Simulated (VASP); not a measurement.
Crystal: TiO2.

```
CELL_PARAMETERS angstrom
5.74808 0.00000 0.00000
-2.87404 4.97798 0.00000
0.00000 0.00000 6.31690
ATOMIC_POSITIONS crystal
Ti 0.49995 0.49995 0.00000
Ti 0.00000 0.50005 0.66667
Ti 0.50005 0.00000 0.33333
O 0.21288 0.42579 0.83332
O 0.57421 0.78709 0.16665
O 0.21291 0.78712 0.49998
O 0.42579 0.21288 0.16668
O 0.78712 0.21291 0.50002
O 0.78709 0.57421 0.83335
```

```yaml
Program: VASP 6.6.1
Task: relaxation of cell and atoms
Functional: PBEsol
Potentials_or_basis: VASP PAW PBE potentials, release 64 (Ti_sv, O)
Cutoff: 600 eV
k_mesh: 6 × 6 × 4
Occupations: fermi-dirac, width 0.02 eV
Spin: no spin polarisation
```

At the start: pressure -2.2 GPa; volume 20.08 Å³/atom.

Question: How do energy, volume and symmetry change on relaxing?

Answer: Over 9 steps the energy falls by 2.7 meV/atom and the volume is 19.67 Å³/atom (-2.0 %); space group P6_422 (No. 181, to 0.1 Å) before and after.

Step by step:
```
step  energy change (eV)  largest force (eV/Å)  pressure (GPa)  volume (Å³)
   1              0.0000                0.1113           -2.17       180.75
   2              0.0081                0.1953            2.64       173.73
   3             -0.0236                0.0276           -0.03       177.45
   4             -0.0236                0.0304            0.01       177.39
   5             -0.0238                0.0249            0.02       177.31
   6             -0.0241                0.0084            0.03       177.08
   7             -0.0241                0.0029            0.04       177.00
   8             -0.0241                0.0060           -0.09       177.18
   9             -0.0242                0.0001            0.00       177.06
```

Final structure:
```
Ti O
1.0
     5.71000    0.00000    0.00000
    -2.85500    4.94500    0.00000
     0.00000    0.00000    6.27075
Ti O
3 6
Direct
  0.49999 0.49999 0.00000
  0.00000 0.50001 0.66667
  0.50001 0.00000 0.33333
  0.21251 0.42504 0.83334
  0.57496 0.78747 0.16667
  0.21253 0.78749 0.50000
  0.42504 0.21251 0.16666
  0.78749 0.21253 0.50000
  0.78747 0.57496 0.83333
```

Caveat: the PAW data sets were made with another functional, which shifts forces and pressure a little.

Time and hardware: the PBEsol cell relaxation behind this (9 atoms in its input) took 5.2 min on 4 MPI ranks of AMD EPYC 9R45 (Zen 5). Launch command: `mpirun -np 4 vasp_std > vasp.out`. The host was shared with other jobs.
